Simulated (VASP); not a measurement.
CsCl: single point with PBEsol

Crystal: CsCl.

```
Cs Cl
1.0
     0.00000    3.22920    3.22920
     3.22920    0.00000    3.22920
     3.22920    3.22920    0.00000
Cs Cl
1 1
Direct
  0.00000 0.00000 0.00000
  0.50000 0.50000 0.50000
```

This cell differs from its parent crystal: strain -0.080 along x and y, -0.080 along z.

```json
{
 "Program": "VASP 6.6.1",
 "Task": "single point",
 "Functional": "PBEsol",
 "Potentials or basis": "VASP PAW PBE potentials, release 64 (Cs_sv, Cl)",
 "Cutoff": "500 eV",
 "k mesh": "6 × 6 × 6",
 "Occupations": "gaussian, width 0.05 eV",
 "Spin": "no spin polarisation"
}
```

```json
{
 "Pressure": "5.0 GPa",
 "Band gap on the k mesh": "4.72 eV, direct"
}
```

Levels at points of the mesh, in eV from the valence-band top:
```csv
k point,band 6,band 7,band 8,band 9,band 10,band 11
"(0.00, 0.00, 0.00)",-0.36,-0.36,-0.36,5.21,6.64,6.64
"(0.50, 0.00, 0.00)",-1.37,-1.05,-1.05,7.14,8.18,9.12
"(0.50, 0.50, 0.00)",-0.18,-0.18,0.00,4.72,7.91,9.08
```

Wall time 30 s on 1 thread of Intel Xeon 8259CL (shared host), peak memory 0.2 GiB.

Caveat: the cell differs from its parent crystal (strain -0.080 along x and y, -0.080 along z); the PAW data sets were made with another functional, which shifts forces and pressure a little; spin-orbit coupling is left out, which moves the levels of the heavy elements. A k mesh can miss the band edges.
